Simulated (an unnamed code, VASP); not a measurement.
# SnGeP6: VASP beside the unnamed code

Contents of INCAR:

```
PREC     = Accurate       # precision mode
ENCUT    = 520            # plane-wave cutoff, eV
EDIFF    = 1E-6           # SCF threshold, eV
ISMEAR   = 0              # smearing method
SIGMA    = 0.2            # smearing width, eV
LREAL    = False          # projectors in reciprocal space
LASPH    = True           # aspherical terms in the spheres
NELM     = 100            # most SCF steps
ALGO     = Normal         # electronic algorithm
ISIF     = 2              # what is computed and relaxed
LWAVE    = False          # write WAVECAR
LCHARG   = False          # write CHGCAR
GGA      = PE             # functional
NBANDS   = 39             # bands
```

Contents of KPOINTS:

```
regular mesh
0
Gamma
  6 6 6
```

POSCAR

```
SnGeP6
1.0
    3.6447390504      2.1042910719      3.4863705711
   -3.6447390504      2.1042910719      3.4863705711
    0.0000000000     -4.2085821438      3.4863705711
Sn Ge P
1 1 6
Direct
    0.7538551127      0.7538551127      0.7538551127
    0.2368517860      0.2368517860      0.2368517860
    0.2866169006      0.2866169006      0.7619729839
    0.2414523784      0.6998169690      0.6998169690
    0.2866169006      0.7619729839      0.2866169006
    0.7619729839      0.2866169006      0.2866169006
    0.6998169690      0.6998169690      0.2414523784
    0.6998169690      0.2414523784      0.6998169690
```

Input for the unnamed code:

```yaml
crystal:
  lattice:
    - [3.6447390504, 2.1042910719, 3.4863705711]
    - [-3.6447390504, 2.1042910719, 3.4863705711]
    - [0.0, -4.2085821438, 3.4863705711]
  atoms:
    - { symbol: Sn, position: [0.7538551127, 0.7538551127, 0.7538551127] }
    - { symbol: Ge, position: [0.236851786, 0.236851786, 0.236851786] }
    - { symbol: P, position: [0.2866169006, 0.2866169006, 0.7619729839] }
    - { symbol: P, position: [0.2414523784, 0.699816969, 0.699816969] }
    - { symbol: P, position: [0.2866169006, 0.7619729839, 0.2866169006] }
    - { symbol: P, position: [0.7619729839, 0.2866169006, 0.2866169006] }
    - { symbol: P, position: [0.699816969, 0.699816969, 0.2414523784] }
    - { symbol: P, position: [0.699816969, 0.2414523784, 0.699816969] }
basis:
  ecutwfc: 420
kpoints:
  mp_grid: { grid: [6, 6, 6] }
hamiltonian:
  xc: pbe
scf:
  occupations: { method: gaussian, width: 0.2 }
  lower_state_search: "off"
output:
  forces: true
  stress: true
  eigenvalues: true
```

Alike in both runs: task single point; functional PBE; k mesh 6 × 6 × 6; occupations gaussian, width 0.2 eV; no spin polarisation.

|  | VASP | unnamed code |
| --- | --- | --- |
| version | VASP 6.6.1 | unnamed code |
| potentials or method | VASP PAW PBE potentials, release 64 (Sn_d, Ge_d, P) | scalar-relativistic, plane waves, PAW |
| plane-wave cutoff (eV) | 520 | 420 |
| valence electrons in the cell | 58 | 58 |

The unnamed code gave:

| Quantity | Value |
| --- | --- |
| gap on the k mesh at the Fermi level (eV) | none |
| pressure (GPa) | 0.0 |
| traceless stress, the component that is largest in VASP (GPa) | -0.03 |
| rms of the force components (eV/Å) | 0.002 |

Task: What did VASP give for the same quantities?

Result: gap on the k mesh at the Fermi level (eV): none; pressure (GPa): -0.2; traceless stress, the component that is largest in VASP (GPa): 0.07; rms of the force components (eV/Å): 0.025.

Atom by atom the forces differ by 0.024 eV/Å (rms over components). A gap of «none» marks a metal or a gap that the smearing closes.

How long it took:

- unnamed code: 20 s of wall time on 1 thread of an Intel Xeon Platinum 8259CL (Skylake/Cascade Lake), started by `dft run input.yaml --threads 1 --pin off --max-ram 2560MiB --backend cpu --events-out ev --progress --plain --runs-dir out`.

Each time is that of a single run on a shared host, so it is rough. A run may also have computed things that aren't shown. The unnamed code was a development build. These times show the scale of the cost.
